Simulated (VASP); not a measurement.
A run of VASP 6.6.1 is set up as follows.

The input INCAR:

```
PREC     = Accurate       # precision mode
ENCUT    = 600            # plane-wave cutoff, eV
EDIFF    = 1E-6           # SCF threshold, eV
ISMEAR   = -5             # smearing method
SIGMA    = 0.1            # smearing width, eV
LREAL    = F              # projectors in reciprocal space
LASPH    = T              # aspherical terms in the spheres
NELM     = 200            # most SCF steps
ALGO     = Normal         # electronic algorithm
ISIF     = 2              # what is computed and relaxed
LWAVE    = F              # write WAVECAR
LCHARG   = T              # write CHGCAR
ISPIN    = 2              # spin polarisation
MAGMOM   = 2 -2 -2 2 0 0 0 0 0 0 # initial moments
LORBIT   = 11             # projections on sites
LMAXMIX  = 4              # l up to which the mixer works
LDAU     = T              # DFT+U
LDAUTYPE = 2            
LDAUL    = 2 -1           # shell
LDAUU    = 6.5 0          # U, eV
LDAUJ    = 0 0          
LDAUPRINT= 1            
GGA      = PE             # functional
LELF     = T              # ELF
LVHAR    = T            
NBANDS   = 59             # bands
GGA_COMPAT= F
```

Contents of KPOINTS:

```
regular mesh
0
Gamma
  4 4 4
```

The input POSCAR:

```
V2O3
1.0
    2.4760004800      1.4295195400      4.6673300000
   -2.4760004800      1.4295195400      4.6673300000
    0.0000000000     -2.8590390800      4.6673300000
V O
4 6
Direct
    0.8463000000      0.8463000000      0.8463000000
    0.6537000000      0.6537000000      0.6537000000
    0.1537000000      0.1537000000      0.1537000000
    0.3463000000      0.3463000000      0.3463000000
    0.0650000000      0.4350000000      0.7500000000
    0.7500000000      0.0650000000      0.4350000000
    0.4350000000      0.7500000000      0.0650000000
    0.9350000000      0.5650000000      0.2500000000
    0.2500000000      0.9350000000      0.5650000000
    0.5650000000      0.2500000000      0.9350000000
```

Potentials or basis: VASP PAW PBE potentials, release 64 (V_sv, O).

Launch:

```bash
$ cat potpaw_PBE.64/V_sv/POTCAR potpaw_PBE.64/O/POTCAR > POTCAR
$ mpirun -np 1 vasp_std > vasp.out
```

**Question.** Estimate the net moment.

**Answer.** 0.00 μB per cell.

**Question.** Estimate the largest force.

**Answer.** 0.903 eV/Å.

Eigenvalues of the final occupation matrices:
| site | spin | trace | eigenvalues |
| --- | --- | --- | --- |
| site 1 d | 1 | 2.39 | 0.08 0.22 0.22 0.94 0.94 |
| site 1 d | 2 | 0.51 | 0.04 0.04 0.06 0.18 0.18 |
| site 2 d | 1 | 0.51 | 0.04 0.04 0.06 0.18 0.18 |
| site 2 d | 2 | 2.39 | 0.08 0.22 0.22 0.94 0.94 |
| site 3 d | 1 | 0.51 | 0.04 0.04 0.06 0.18 0.18 |
| site 3 d | 2 | 2.39 | 0.08 0.22 0.22 0.94 0.94 |
| site 4 d | 1 | 2.39 | 0.08 0.22 0.22 0.94 0.94 |
| site 4 d | 2 | 0.51 | 0.04 0.04 0.06 0.18 0.18 |

 The state reached can hang on the start; a lower one may exist.

Time and hardware: the PBE+U single point behind this (10 atoms in its input) took 3.5 min of wall time on one MPI rank of Intel Xeon 6975P-C (Granite Rapids). The host was shared with other jobs, which can slow a run.
